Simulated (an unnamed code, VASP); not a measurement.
Zn2SnO3: VASP beside the unnamed code

```
Zn Sn O
1.0
     0.00000   -5.67767    0.00000
     0.00000    0.00000    5.76287
    -5.19868    2.83883    0.00000
Zn Sn O
4 2 6
Direct
  0.15267 0.99689 0.65901
  0.49366 0.99689 0.34099
  0.50634 0.49689 0.65901
  0.84733 0.49689 0.34099
  0.22185 0.51686 0.00000
  0.77815 0.01686 0.00000
  0.16721 0.34444 0.62669
  0.54051 0.34444 0.37331
  0.85173 0.47349 0.00000
  0.45949 0.84444 0.62669
  0.83279 0.84444 0.37331
  0.14827 0.97349 0.00000
```

Alike in both runs: task single point; functional PBE; k mesh 4 × 2 × 4; occupations gaussian, width 0.1 eV; no spin polarisation.

|  | VASP | unnamed code |
| --- | --- | --- |
| version | VASP 6.6.1 | unnamed code |
| potentials or method | VASP PAW PBE potentials, release 64 (Zn, Sn_d, O) | scalar-relativistic, plane waves, PAW |
| plane-wave cutoff (eV) | 520 | 420 |
| valence electrons in the cell | 112 | 112 |

|  | VASP | unnamed code | unnamed code less VASP |
| --- | --- | --- | --- |
| gap on the k mesh at the Fermi level (eV) | 1.44 | 1.44 | +0.004 |
| least direct gap on the mesh (eV) | 1.54 | 1.55 | +0.004 |
| pressure (GPa) | 0.5 | 0.0 | -0.51 |
| traceless stress, the component that is largest in VASP (GPa) | 0.09 | 0.16 | +0.065 |
| rms of the force components (eV/Å) | 0.021 | 0.015 | -0.0062 |

Atom by atom the forces differ by 0.014 eV/Å (rms over components).

The k mesh is coarse, so the values compare programs but aren't converged.

Cost of the runs:

|  | VASP | unnamed code |
| --- | --- | --- |
| wall time | not given | 14 s |
| run on | 1 core | 1 thread |
| processor | Intel Xeon Platinum 8488C (Sapphire Rapids) | Intel Xeon at 2.7 GHz |
| launch command | `mpirun -np 1 vasp_std > vasp.out` | `dft run input.yaml --threads 1 --pin off --max-ram 2560MiB --backend cpu --events-out ev --progress --plain --runs-dir out` |

Each run was timed once on a shared host, so it is rough. A time includes anything else that the run computed. The unnamed code was a development build.
